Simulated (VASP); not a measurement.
WS2: single point with PBE+D3(BJ)

The system is WS2, a slab with vacuum.

```
W S
1.0
     3.16868    0.00000    0.00000
    -1.58434    2.74415    0.00000
     0.00000    0.00000   23.87147
W S
1 2
Direct
  0.00000 0.00000 0.25524
  0.33333 0.66667 0.32196
  0.66667 0.33333 0.18851
```

```yaml
Program: VASP 6.6.1
Task: single point
Functional: PBE
Dispersion: D3(BJ)
Potentials_or_basis: VASP PAW PBE potentials, release 64 (W_sv, S)
Cutoff: 400 eV
k_mesh: 12 × 12 × 1
Occupations: gaussian, width 0.1 eV
Spin: no spin polarisation
```

The largest force is 0.036 eV/Å. The band gap on the k mesh is zero (band 13 reaches -1.00 eV, above the bottom of band 14 at -2.06 eV) and the dispersion energy per atom is -0.308 eV.

Forces on the atoms (eV/Å):
```
W    0.000  0.000  0.000
S    0.000  0.000  0.036
S    0.000  0.000 -0.036
```

Levels at points of the mesh, in eV from the Fermi level:
```tsv
k point	band 9	band 10	band 11	band 12	band 13	band 14	band 15	band 16	band 17	band 18
(0.00, 0.00, 0.00)	-4.08	-3.35	-1.03	-0.76	-0.76	-0.44	-0.44	3.43	3.43	4.27
(0.50, 0.00, 0.00)	-5.24	-4.27	-3.24	-2.31	-1.88	1.78	2.40	3.81	4.14	4.55
```

Wall time 2.6 min on 1 thread of Intel Xeon 8259CL, with other jobs on the host, peak memory 0.31 GiB.

Caveat: spin-orbit coupling is left out, which moves the levels of the heavy elements.
